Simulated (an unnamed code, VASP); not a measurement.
TiPt3: VASP beside the unnamed code

```
Pt Ti
1.0
     3.89700    0.00000    0.00000
     0.00000    3.89700    0.00000
     0.00000    0.00000    3.89700
Pt Ti
3 1
Cartesian
  1.9224 1.9312 0.0416
  1.9634 -0.0300 1.8968
  0.0332 1.9863 1.9836
  -0.0507 0.0207 0.0175
```

Change from the starting cell: atoms moved at random, drawn with an rms of 0.05 Å.

Alike in both runs: task single point; functional PBE; k mesh 7 × 7 × 7; occupations fermi-dirac, width 0.05 eV; no spin polarisation.

|  | VASP | unnamed code |
| --- | --- | --- |
| version | VASP 6.6.1 | unnamed code |
| potentials or method | VASP PAW PBE potentials, release 64 (Pt, Ti_sv) | unnamed-code PAW |
| plane-wave cutoff (eV) | 520 | 420 |
| valence electrons in the cell | 42 | 66 |

The unnamed code gave:

```
gap on the k mesh at the Fermi level (eV)                     : none
pressure (GPa)                                                : 11.1
traceless stress, the component that is largest in VASP (GPa) : -0.23
rms of the force components (eV/Å)                            : 0.473
```

Estimate VASP's values.

gap on the k mesh at the Fermi level (eV): none; pressure (GPa): 10.7; traceless stress, the component that is largest in VASP (GPa): -0.22; rms of the force components (eV/Å): 0.469.

Atom by atom the forces differ by 0.005 eV/Å (rms over components). A gap of «none» marks a metal or a gap that the smearing closes. With one functional, cell and mesh, what is left measures potentials, basis and numerics. VASP's potentials hold 42 valence electrons a cell and the unnamed code's 66, so a difference there can come from the potentials and not from the codes.

Neither program's run includes spin-orbit coupling.

Cost of the runs:

|  | VASP | unnamed code |
| --- | --- | --- |
| wall time | not given | 9.9 s |
| run on | 1 core | 2 threads |
| processor | Intel Xeon Platinum 8259CL (Skylake/Cascade Lake) | AMD EPYC 7B13 (Zen 3) |
| launch command | `mpirun -np 1 vasp_std > vasp.out` | `dft run input.yaml --threads 2 --pin off --max-ram 5120MiB --backend cpu --events-out ev --progress --plain --runs-dir out` |

Each run was timed once on a shared host, so it is rough. A time includes anything else that the run computed. The unnamed code was a development build. These times show the scale of the cost.
